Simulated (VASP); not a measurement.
Ge, 4 atoms in the cell. Symmetry: P6_3/mmc, No. 194, hexagonal system. Conventional cell: a = 3.998 Å, b = 3.998 Å, c = 6.599 Å, α = 90.00°, β = 90.00°, γ = 120.00°. Ge (site symmetry 3m) has 4 Ge at 2.45 to 2.47 Å within 3.2 Å. This isn't the form of Ge at room conditions, which is diamond.

```yaml
Program: VASP 6.6.1
Task: single point
Functional: PBE
Potentials_or_basis: VASP PAW PBE potentials, release 64 (Ge_d)
Cutoff: 500 eV
k_mesh: 6 × 6 × 3
Occupations: fermi-dirac, width 0.05 eV
Spin: non-collinear spin, zero start, spin-orbit coupling
Starting_moments: "[[0.0, 0.0, 0.0], [0.0, 0.0, 0.0], [0.0, 0.0, 0.0], [0.0, 0.0, 0.0]] μB"
Dipole_correction: no
Further_INCAR_settings: ALGO = Normal; EDIFF = 1e-06; NBANDS = 70
```

Potentials or basis: VASP PAW PBE potentials, release 64 (Ge_d).

Launch:

```console
$ cat potpaw_PBE.64/Ge_d/POTCAR > POTCAR
$ mpirun -np 1 vasp_ncl > vasp.out
```

Hardware: 1 thread of Oxide Virtual Turin-like Processor (shared host).

Question: Estimate the wall time of this run.

Answer: Run time: 3.2 min on 1 thread of Oxide Virtual Turin-like Processor, with other jobs on the host, peak memory 0.37 GiB. Counts: scf iterations 13, k points 14.
